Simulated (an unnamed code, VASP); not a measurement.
**La2Pb: VASP beside the unnamed code**

```
CELL_PARAMETERS angstrom
3.81320 0.00000 0.00000
-1.90660 3.30233 0.00000
0.00000 0.00000 8.40397
ATOMIC_POSITIONS crystal
La 0.33333 0.66667 0.17868
La 0.66667 0.33333 0.82132
Pb 0.00000 0.00000 0.50000
```

Alike in both runs: functional PBE; k mesh 12 × 12 × 6; occupations gaussian, width 0.1 eV; no spin polarisation.

The unnamed code relaxed the structure, and its values are those at the end. VASP's run is a single point on that final structure, the one shown.

|  | VASP | unnamed code |
| --- | --- | --- |
| version | VASP 6.6.1 | unnamed code |
| potentials or method | VASP PAW PBE potentials, release 64 (La, Pb_d) | scalar-relativistic, plane waves, PAW |
| plane-wave cutoff (eV) | 520 | 420 |
| valence electrons in the cell | 36 | 36 |

The unnamed code gave:

```
gap on the k mesh at the Fermi level (eV) : none
pressure (GPa)                            : 0.0
rms of the force components (eV/Å)        : 0.000
```

Problem. Which values does VASP return?

Solution. gap on the k mesh at the Fermi level (eV): none; pressure (GPa): 0.0; rms of the force components (eV/Å): 0.003.

A gap of «none» marks a metal or a gap that the smearing closes. The functional is the same, so the differences come from potentials, cutoffs and numerics.

Neither program's run includes spin-orbit coupling.

Cost of the runs:

|  | VASP | unnamed code |
| --- | --- | --- |
| wall time | not given | 58 s |
| run on | 1 core | 1 thread |
| processor | AMD EPYC 9R45 (Zen 5) | Arm Neoverse N1 |
| launch command | `mpirun -np 1 vasp_std > vasp.out` | `dft run input.yaml --threads 1 --pin off --max-ram 2560MiB --backend cpu --events-out ev --progress --plain --runs-dir out` |

Each run was timed once on a shared host, so it is rough. The unnamed code's time covers its whole relaxation, of 2 steps. The unnamed code was a development build. These times show the scale of the cost.
